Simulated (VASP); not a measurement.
# Ga2O3 (C2/m) in VASP: relaxation of the atoms with PBE

Aim: the relaxation of the atoms of Ga2O3 with PBE.

Everything below comes from runs of VASP 6.6.1. Logs are shortened: lines on timing, memory, paths and dates and some standing lists are left out, and cuts for length are marked.

## Step 1: The cell of the first run

The structure is monoclinic, space group C2/m (No. 12). The conventional cell has a = 11.965 Å, b = 2.975 Å, c = 5.680 Å, α = 90.00°, β = 103.83°, γ = 90.00°. Within 2.4 Å of Ga (site symmetry m) lie 4 O at 1.80 to 1.83 Å. Within 2.5 Å of Ga (site symmetry m) lie 6 O at 1.90 to 2.03 Å. Within 2.4 Å of O (site symmetry m) lie 3 Ga at 1.80 to 1.91 Å. O (site symmetry m) has 4 Ga at 1.83 to 2.03 Å within 2.4 Å. Within 2.4 Å of O (site symmetry m) lie 3 Ga at 1.80 to 1.90 Å.

## Step 2: Relaxation of the atoms, PBE (9.82 Å³/atom)

INCAR reads:

```
PREC = Accurate
ENCUT = 520
EDIFF = 1E-7
ISMEAR = -1
SIGMA = 0.02
LREAL = False
LASPH = True
NELM = 100
ALGO = Normal
ISIF = 2
LWAVE = False
LCHARG = False
GGA = PE
IBRION = 2
NSW = 80
EDIFFG = -0.02
KPAR = 4
```

KPOINTS reads:

```
Automatic mesh
0
Gamma
  10 10 6
```

POSCAR reads:

```
Ga2O3
1.0
    5.9823323659     -1.4875504854      0.0000000000
    5.9823323659      1.4875504854      0.0000000000
   -1.3576954693      0.0000000000      5.5150783517
Ga O
4 6
Direct
    0.0911833854      0.0911833854      0.7953103732
    0.9088166146      0.9088166146      0.2046896268
    0.6595088908      0.6595088908      0.3127354657
    0.3404911092      0.3404911092      0.6872645343
    0.1689536157      0.1689536157      0.1084335272
    0.8310463843      0.8310463843      0.8915664728
    0.1722026499      0.1722026499      0.5603133890
    0.8277973501      0.8277973501      0.4396866110
    0.4967068351      0.4967068351      0.2537038787
    0.5032931649      0.5032931649      0.7462961213
```

Potentials or basis: VASP PAW PBE potentials, release 64 (Ga_d, O).

On the command line:

```bash
> cat potpaw_PBE.64/Ga_d/POTCAR potpaw_PBE.64/O/POTCAR > POTCAR
> mpirun -np 4 vasp_std > vasp.out
```

OUTCAR:

```text
PREC = Accurate
   ENCUT = 520
   EDIFF = 1E-7
   ISMEAR = -1
   LREAL = False
   LASPH = True
   NELM = 100
   ISIF = 2
   GGA = PE
   IBRION = 2
   NSW = 80
   EDIFFG = -0.02

 ion  position               nearest neighbor table
   1  0.091  0.091  0.795-   5 1.80  10 1.80  10 1.80   7 1.83
   2  0.909  0.909  0.205-   6 1.80   9 1.80   9 1.80   8 1.83
   3  0.660  0.660  0.313-   9 1.90   5 1.91   5 1.91   8 1.97   7 2.03   7 2.03
   4  0.340  0.340  0.687-  10 1.90   6 1.91   6 1.91   7 1.97   8 2.03   8 2.03
   5  0.169  0.169  0.108-   1 1.80   3 1.91   3 1.91
   6  0.831  0.831  0.892-   2 1.80   4 1.91   4 1.91
   7  0.172  0.172  0.560-   1 1.83   4 1.97   3 2.03   3 2.03
   8  0.828  0.828  0.440-   2 1.83   3 1.97   4 2.03   4 2.03
   9  0.497  0.497  0.254-   2 1.80   2 1.80   3 1.90
  10  0.503  0.503  0.746-   1 1.80   1 1.80   4 1.90

  LATTYP: Found a base centered monoclinic cell.
 ALAT       =    11.9646647318
 B/A-ratio  =     0.2486572785
 C/A-ratio  =     0.4747093499
 COS(beta)  =    -0.2390419096

  Lattice vectors:

 A1 = (   5.9823323659,  -1.4875504854,   0.0000000000)
 A2 = (   5.9823323659,   1.4875504854,   0.0000000000)
 A3 = (  -1.3576954693,   0.0000000000,   5.5150783517)

Analysis of symmetry for initial positions (statically):
=====================================================================
 Subroutine PRICEL returns:
 Original cell was already a primitive cell.

 Routine SETGRP: Setting up the symmetry group for a
 base centered monoclinic supercell.

 Subroutine GETGRP returns: Found  4 space group operations
 (whereof  4 operations were pure point group operations)
 out of a pool of  4 trial point group operations.

The static configuration has the point symmetry C_2h.

Analysis of symmetry for dynamics (positions and initial velocities):
=====================================================================
 Subroutine PRICEL returns:
 Original cell was already a primitive cell.

 Routine SETGRP: Setting up the symmetry group for a
 base centered monoclinic supercell.

 Subroutine GETGRP returns: Found  4 space group operations
 (whereof  4 operations were pure point group operations)
 out of a pool of  4 trial point group operations.

The dynamic configuration has the point symmetry C_2h.

 Subroutine INISYM returns: Found  4 space group operations
 (whereof  4 operations are pure point group operations),
 and found     1 'primitive' translations

----------------------------------------------------------------------------------------

                                     Primitive cell

  volume of cell :      98.1576

  direct lattice vectors                    reciprocal lattice vectors
     5.982332366 -1.487550485  0.000000000     0.083579442 -0.336123046  0.020575488
     5.982332366  1.487550485  0.000000000     0.083579442  0.336123046  0.020575488
    -1.357695469  0.000000000  5.515078352     0.000000000  0.000000000  0.181321087

  length of vectors
     6.164503790  6.164503790  5.679738217     0.346969128  0.346969128  0.181321087

  position of ions in fractional coordinates (direct lattice)
     0.091183385  0.091183385  0.795310373
     0.908816615  0.908816615  0.204689627
     0.659508891  0.659508891  0.312735466
     0.340491109  0.340491109  0.687264534
     0.168953616  0.168953616  0.108433527
     0.831046384  0.831046384  0.891566473
     0.172202650  0.172202650  0.560313389
     0.827797350  0.827797350  0.439686611
     0.496706835  0.496706835  0.253703879
     0.503293165  0.503293165  0.746296121

  ion indices of the primitive-cell ions
   primitive index   ion index
                 1           1
                 2           2
                 3           3
                 4           4
                 5           5
                 6           6
                 7           7
                 8           8
                 9           9
                10          10

----------------------------------------------------------------------------------------

 KPOINTS: Automatic mesh

Automatic generation of k-mesh.
 Grid dimensions read from file:
 generate k-points for:   10   10    6

 Generating k-lattice:

  Cartesian coordinates                     Fractional coordinates (reciprocal lattice)
     0.008357944 -0.033612305  0.002057549     0.100000000  0.000000000  0.000000000
     0.008357944  0.033612305  0.002057549     0.000000000  0.100000000  0.000000000
     0.000000000  0.000000000  0.030220181     0.000000000  0.000000000  0.166666667

  Length of vectors
     0.034696913  0.034696913  0.030220181

  Shift w.r.t. Gamma in fractional coordinates (k-lattice)
     0.000000000  0.000000000  0.000000000

 Subroutine IBZKPT returns following result:
 ===========================================

 Found    172 irreducible k-points:

 Following reciprocal coordinates:
            Coordinates               Weight
  0.000000  0.000000  0.000000      1.000000
  0.100000 -0.000000 -0.000000      4.000000
  0.200000 -0.000000 -0.000000      4.000000
  0.300000 -0.000000  0.000000      4.000000
  0.400000 -0.000000  0.000000      4.000000
  0.500000  0.000000  0.000000      2.000000
[... 16 lines left out ...]
  0.300000  0.300000  0.000000      2.000000
  0.400000  0.300000  0.000000      4.000000
 [... further k-points ...]
   k-points           NKPTS =    172   k-points in BZ     NKDIM =    172   number of bands    NBANDS=     52
   number of dos      NEDOS =    301   number of ions     NIONS =     10
   total plane-waves  NPLWV =  96768
   dimension x,y,z NGX =    48 NGY =   48 NGZ =   42
   dimension x,y,z NGXF=    96 NGYF=   96 NGZF=   84
   ions per type =               4   6
   NGX,Y,Z   is equivalent  to a cutoff of  12.94, 12.94, 12.29 a.u.
   NGXF,Y,Z  is equivalent  to a cutoff of  25.89, 25.89, 24.59 a.u.
 SYSTEM =  unknown system
   PREC   = accura    normal or accurate (medium, high low for compatibility)
   ISTART =      0    job   : 0-new  1-cont  2-samecut
   ICHARG =      2    charge: 1-file 2-atom 10-const
   ISPIN  =      1    spin polarized calculation?
   LNONCOLLINEAR =      F non collinear calculations
   LSORBIT =      F    spin-orbit coupling
   LASPH  =      T    aspherical Exc in radial PAW
   ENCUT  =  520.0 eV  38.22 Ry    6.18 a.u.  11.46 11.46 10.56*2*pi/ulx,y,z
   NELM   =    100;   NELMIN=  2; NELMDL= -5     # of ELM steps
   EDIFF  = 0.1E-06   stopping-criterion for ELM
   LREAL  =      F    real-space projection
   EDIFFG = -.2E-01   stopping-criterion for IOM
   NSW    =     80    number of steps for IOM
   IBRION =      2    ionic relax: 0-MD 1-quasi-New 2-CG
   NFREE  =      1    steps in history (QN), initial steepest desc. (CG)
   ISIF   =      2    stress and relaxation
   ISYM   =      2    0-nonsym 1-usesym 2-fastsym
   POTIM  = 0.5000    time-step for ionic-motion
   TEBEG  =    0.0;   TEEND  =   0.0 temperature during run
   PSTRESS=    0.0 pullay stress
   NELECT =      88.0000    total number of electrons
   NUPDOWN=      -1.0000    fix difference up-down
   EMIN   =  10.00;   EMAX   =-10.00  energy-range for DOS
   EFERMI =   0.00;   METHOD = LEGACY
   ISMEAR =    -1;   SIGMA  =   0.02  broadening in eV -4-tet -1-fermi 0-gaus
   EFERMI_NEDOS =   21; number of points for ismear=-14 and -15
   IALGO  =     38    algorithm
   IMIX   =      4    mixing-type and parameters
     AMIX     =   0.40;   BMIX     =  1.00
     AMIX_MAG =   1.60;   BMIX_MAG =  1.00
  volume/ion in A,a.u.               =       9.82        66.24
  Fermi-wavevector in a.u.,A,eV,Ry     =   1.578560  2.983046 33.903698  2.491851
  Thomas-Fermi vector in A             =   2.679072
   LORBIT       =      0    0 simple, 1 ext, 2 COOP (PROOUT), +10 PAW based schemes
   GGA     = PE    functional components
   LHFCALC =     F    Hartree Fock is set to
   AEXX    =    0.0000 exact exchange contribution
   IVDW    =     0    specifies the selected vdW correction
   LEPSILON=     F    determine dielectric tensor
   LRPA    =     F    only Hartree local field effects (RPA)
 conjugate gradient relaxation of ions
 non-spin polarized calculation
  energy-cutoff  :      520.00
  volume of cell :       98.16
 maximum number of plane-waves:      2673
 NGX is ok and might be reduce to    48

--------------------------------------- Ionic step        1  -------------------------------------------

 number of electron      87.9999994 magnetization

 Free energy of the ion-electron system (eV)
  ---------------------------------------------------
  ext. energy  EPLUGINS =         0.00000000
  ---------------------------------------------------
  free energy    TOTEN  =       -58.87292789 eV

  energy without entropy =      -58.87292789  energy(sigma->0) =      -58.87292789

------------------------ aborting loop because EDIFF is reached ----------------------------------------

  FORCE on cell =-STRESS in cart. coord.  units (eV):
  Direction    XX          YY          ZZ          XY          YZ          ZX
  --------------------------------------------------------------------------------------
  -------------------------------------------------------------------------------------
  Total       14.2786696     15.8108504     14.9298100      0.0000000      0.0000000      0.2978788
  in kB      233.0635687    258.0725877    243.6918073      0.0000000      0.0000000      4.8621268
  external PRESSURE =     244.9426546 kB  Pullay stress =       0.0000000 kB
[... 113 lines left out ...]
  FREE ENERGIE OF THE ION-ELECTRON SYSTEM (eV)
  ---------------------------------------------------
  free  energy   TOTEN  =       -58.8907230265 eV

  energy  without entropy=      -58.8907230265  energy(sigma->0) =      -58.89072303

[... ionic steps 4 to 7 ...]

--------------------------------------- Ionic step        8  -------------------------------------------

 number of electron      87.9999984 magnetization

------------------------ aborting loop because EDIFF is reached ----------------------------------------
[... 83 lines left out ...]
--------------------------------------- Ionic step       10  -------------------------------------------

 number of electron      87.9999984 magnetization

 Free energy of the ion-electron system (eV)
  ---------------------------------------------------
  ext. energy  EPLUGINS =         0.00000000
  ---------------------------------------------------
  free energy    TOTEN  =       -58.91674899 eV

  energy without entropy =      -58.91674899  energy(sigma->0) =      -58.91674899

 E-fermi :   4.9714     XC(G=0): -12.0206

 val. band max:        4.5581733224   @ k =   0.5000   0.4000   0.5000
 cond. band min:       7.3960767867   @ k =   0.0000   0.0000   0.0000
 fundamental gap:      2.8379034643
 Fermi energy:         4.9714297201

 k-point     1 :       0.0000    0.0000    0.0000
  band No.  band energies     occupation
      1     -14.8211      2.00000
      2     -13.4437      2.00000
      3     -13.4172      2.00000
      4     -13.3330      2.00000
      5     -12.8369      2.00000
      6     -12.8105      2.00000
[... 1309 lines left out ...]
     51      14.3389      0.00000
     52      15.0455      0.00000

 [... further k-points ...]

------------------------ aborting loop because EDIFF is reached ----------------------------------------

  FORCE on cell =-STRESS in cart. coord.  units (eV):
  Direction    XX          YY          ZZ          XY          YZ          ZX
  --------------------------------------------------------------------------------------
  -------------------------------------------------------------------------------------
  Total       12.6030528     14.0788241     14.0756283      0.0000000      0.0000000     -0.0622768
  in kB      205.7133161    229.8015905    229.7494273      0.0000000      0.0000000     -1.0165128
  external PRESSURE =     221.7547780 kB  Pullay stress =       0.0000000 kB
[... 25 lines left out ...]
  FREE ENERGIE OF THE ION-ELECTRON SYSTEM (eV)
  ---------------------------------------------------
  free  energy   TOTEN  =       -58.9167489870 eV

  energy  without entropy=      -58.9167489870  energy(sigma->0) =      -58.91674899

 reached required accuracy - stopping structural energy minimisation
```

Wall time 28 min (4 MPI ranks of AMD EPYC 9R45 (Zen 5), shared host); peak memory 0.75 GiB.

What came out:

```yaml
Free_energy: -58.9167 eV
Energy_gained_by_relaxing: 4.4 meV/atom
Ionic_steps: 10
Pressure_after_relaxing: 22.2 GPa
Largest_force_after_relaxing: 0.016 eV/Å
Band_gap_on_the_k_mesh: 2.84 eV (least direct gap 2.85 eV)
```

Forces on the atoms (eV/Å):
```
Ga  -0.013  0.000  0.006
Ga   0.013  0.000 -0.006
Ga  -0.016  0.000 -0.001
Ga   0.016  0.000  0.001
O    0.004  0.000  0.002
O   -0.004  0.000 -0.002
O   -0.002  0.000  0.005
O    0.002  0.000 -0.005
O   -0.011  0.000 -0.005
O    0.011  0.000  0.005
```

Step by step:
```
step  energy change (eV)  largest force (eV/Å)  pressure (GPa)
   1              0.0000                0.4019           24.49
   2             -0.0174                0.2930           23.73
   3             -0.0178                0.2720           23.60
   4             -0.0309                0.1647           23.09
   5             -0.0337                0.2084           22.73
   6             -0.0386                0.1658           22.44
   7             -0.0387                0.1600           22.45
   8             -0.0416                0.1139           22.35
   9             -0.0422                0.1244           22.27
  10             -0.0438                0.0157           22.18
```

Final structure:
```
Ga O
1.0
     5.98233   -1.48755    0.00000
     5.98233    1.48755    0.00000
    -1.35770    0.00000    5.51508
Ga O
4 6
Cartesian
  0.0296 0.0000 4.3948
  10.5774 0.0000 1.1203
  7.4779 0.0000 1.7175
  3.1291 0.0000 3.7975
  1.9628 0.0000 0.5967
  8.6442 0.0000 4.9183
  1.2817 0.0000 3.0602
  9.3253 0.0000 2.4549
  5.6118 0.0000 1.3724
  4.9952 0.0000 4.1427
```
